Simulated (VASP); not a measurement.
Here is a VASP 6.6.1 calculation.

Contents of INCAR:

```
SYSTEM = Ta6SiN8
PREC = Accurate
ENCUT = 520
EDIFF = 1E-6
ISMEAR = 1
SIGMA = 0.1
LREAL = .FALSE.
LASPH = .TRUE.
NELM = 120
ALGO = Normal
ISIF = 2
LWAVE = .FALSE.
LCHARG = .FALSE.
GGA = PE
NBANDS = 68
GGA_COMPAT = .FALSE.
```

File KPOINTS:

```
Automatic mesh
0
G
  4 4 4
  0 0 0
```

POSCAR

```
Ta6SiN8
1.0
    0.0000000000      4.4157308800      4.4157308800
    4.4157308800      0.0000000000      4.4157308800
    4.4157308800      4.4157308800      0.0000000000
Si N Ta
1 8 6
Direct
    0.2697916015      0.2697491229      0.3329118461
   -0.0065054179     -0.0065388829     -0.0041040854
    0.0852627262      0.0852218096      0.4161589817
   -0.0297836473      0.5085009668     -0.0007612030
   -0.0031862219      0.4974933175      0.4886655802
    0.5085431914     -0.0298212652     -0.0007669916
    0.4975329881     -0.0032280846      0.4886679010
    0.4608906787      0.4608554016      0.0407548802
    0.5003887706      0.5003504982      0.4948582143
    0.2250064414      0.7802974835      0.2627758908
    0.2128254107      0.7480628952      0.7461857611
    0.7803355025      0.2249647860      0.2627776824
    0.7481024114      0.2127811889      0.7461873627
    0.7484351646      0.7483919391      0.2397205375
    0.7588647921      0.7588191430      0.7354773613
```

Potentials or basis: VASP PAW PBE potentials, release 64 (Si, N, Ta_pv).

Command:

```sh
$ cat potpaw_PBE.64/Si/POTCAR potpaw_PBE.64/N/POTCAR potpaw_PBE.64/Ta_pv/POTCAR > POTCAR
$ mpirun -np 1 vasp_std > vasp.out
```

**Question.** What does it give for the largest force?

**Answer.** 0.043 eV/Å.

**Question.** What does it give for the pressure?

**Answer.** -5.2 GPa.

Forces on the atoms (eV/Å):
```
Si   0.010  0.010  0.028
N    0.000  0.000  0.030
N    0.000  0.000  0.033
N   -0.036  0.024  0.003
N   -0.026  0.025 -0.001
N    0.024 -0.036  0.003
N    0.025 -0.026 -0.001
N   -0.001 -0.001 -0.025
N   -0.002 -0.002 -0.026
Ta  -0.001  0.004 -0.021
Ta  -0.001  0.008 -0.002
Ta   0.004 -0.001 -0.021
Ta   0.008 -0.001 -0.002
Ta   0.010  0.010 -0.002
Ta  -0.013 -0.013  0.005
```

Time and hardware: the PBE single point behind this (15 atoms in its input) took 8.2 min on one MPI rank of virtual AMD Turin. The host was shared with other jobs.
